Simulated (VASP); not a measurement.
Here is a VASP 6.6.1 calculation.

The input INCAR:

```
PREC = Accurate ; ENCUT = 600
EDIFF = 1E-6 ; ISMEAR = 0
SIGMA = 0.1 ; LREAL = F
LASPH = T ; NELM = 100
ALGO = Normal ; ISIF = 3
LWAVE = F ; LCHARG = F
GGA = PE ; IBRION = 2
NSW = 80 ; EDIFFG = -0.05
```

Contents of KPOINTS:

```
Automatic mesh
0
Gamma
  6 6 4
```

POSCAR

```
Zr3S
1.0
    5.9039381206      0.0000000000      0.0000000000
   -2.9519690603      5.1129603948      0.0000000000
    0.0000000000      0.0000000000      5.4500257450
Zr S
6 2
Direct
    0.0000000000      0.6605728796      0.5000000000
    0.0000000000      0.3394271204      0.0000000000
    0.6605728796      0.6605728796      0.0000000000
    0.6605728796      0.0000000000      0.5000000000
    0.3394271204      0.3394271204      0.5000000000
    0.3394271204      0.0000000000      0.0000000000
    0.6666666667      0.3333333333      0.7500000000
    0.3333333333      0.6666666667      0.2500000000
```

Potentials or basis: VASP PAW PBE potentials, release 64 (Zr_sv, S).

The run is started by

```sh
$ cat potpaw_PBE.64/Zr_sv/POTCAR potpaw_PBE.64/S/POTCAR > POTCAR
$ mpirun -np 1 vasp_std > vasp.out
```

(1) What does it give for the space group after relaxing (to 0.1 Å)?

(2) What does it give for the band gap on the k mesh?

(3) Predict the relaxed volume.

Answers

(1) P6_322 (No. 182).

(2) zero (bands 42 and 43 overlap by 0.01 eV).

(3) 21.78 Å³/atom.

The PBE cell relaxation behind this (8 atoms in its input) took 13 min on one MPI rank of Intel Xeon 6975P-C (Granite Rapids). The host was shared with other jobs.
